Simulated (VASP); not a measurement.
Here is a VASP 6.6.1 calculation.

File INCAR:

```
  PREC = Accurate
  ENCUT = 600
  EDIFF = 1E-6
  ISMEAR = 0
  SIGMA = 0.2
  LREAL = False
  LASPH = True
  NELM = 120
  ALGO = Normal
  ISIF = 2
  LWAVE = False
  LCHARG = True
  GGA = PE
  LELF = True
  LVHAR = True
  NBANDS = 23
  GGA_COMPAT = False
```

File KPOINTS:

```
regular mesh
0
Gamma
  4 4 4
```

POSCAR

```
Si4C3
1.0
    4.4270838039      0.0000000000      0.0000000000
    0.0000000000      4.4270838039      0.0000000000
    0.0000000000      0.0000000000      4.4270838039
Si C
4 3
Direct
    0.0000000000      0.5000000000      0.5000000000
    0.5000000000      0.0000000000      0.5000000000
    0.5000000000      0.5000000000      0.0000000000
    0.5000000000      0.5000000000      0.5000000000
    0.5000000000      0.0000000000      0.0000000000
    0.0000000000      0.5000000000      0.0000000000
    0.0000000000      0.0000000000      0.5000000000
```

Potentials or basis: VASP PAW PBE potentials, release 64 (Si, C).

Run with:

```console
$ cat potpaw_PBE.64/Si/POTCAR potpaw_PBE.64/C/POTCAR > POTCAR
$ mpirun -np 1 vasp_std > vasp.out
```

Predict the band gap on the k mesh.

zero (bands 14 and 15 overlap by 2.11 eV).

Estimate the pressure.

-0.2 GPa.

Timing: the PBE single point behind this (7 atoms in its input) needed 21 s of wall time on one MPI rank of Intel Xeon 8481C. The host was shared with other jobs.
